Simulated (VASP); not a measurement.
KCl:

```
K Cl
1.0
     0.00000    2.95899    3.20034
     2.95899    0.00000    3.20034
     2.95899    2.95899    0.00000
K Cl
1 1
Cartesian
  0.0000 0.0000 0.0000
  2.9590 2.9590 3.2003
```

This cell differs from its parent crystal: epitaxial xy strain -5.9%.

Program: VASP 6.6.1. Alike in all runs: task single point; potentials or basis VASP PAW PBE potentials, release 64 (K_sv, Cl); no spin polarisation; cell as given; cutoff (eV) 520.

Problem. Order these runs on this cell by their band gap on the k mesh, lowest first.
A. level PBE; k mesh 8 × 8 × 8; smearing fermi-dirac 0.02 eV
B. level r2SCAN; k mesh 8 × 8 × 8; smearing gaussian 0.01 eV
C. level HSE06; k mesh 6 × 6 × 6; smearing gaussian 0.01 eV; grid for exact exchange (PRECFOCK) Normal; share of exact exchange 0.25; screening parameter 0.2079 1/Å

Solution. A (5.50 eV), B (6.14 eV), C (6.83 eV).

A k mesh can miss the band edges.

Run times: 3 timed runs behind this (inputs of 2 atoms) needed 38 s to 16 min of wall time each, on 1 to 4 MPI ranks of Intel Xeon Platinum 8488C (Sapphire Rapids) or virtual AMD Turin. The hosts were shared, so the times are rough.
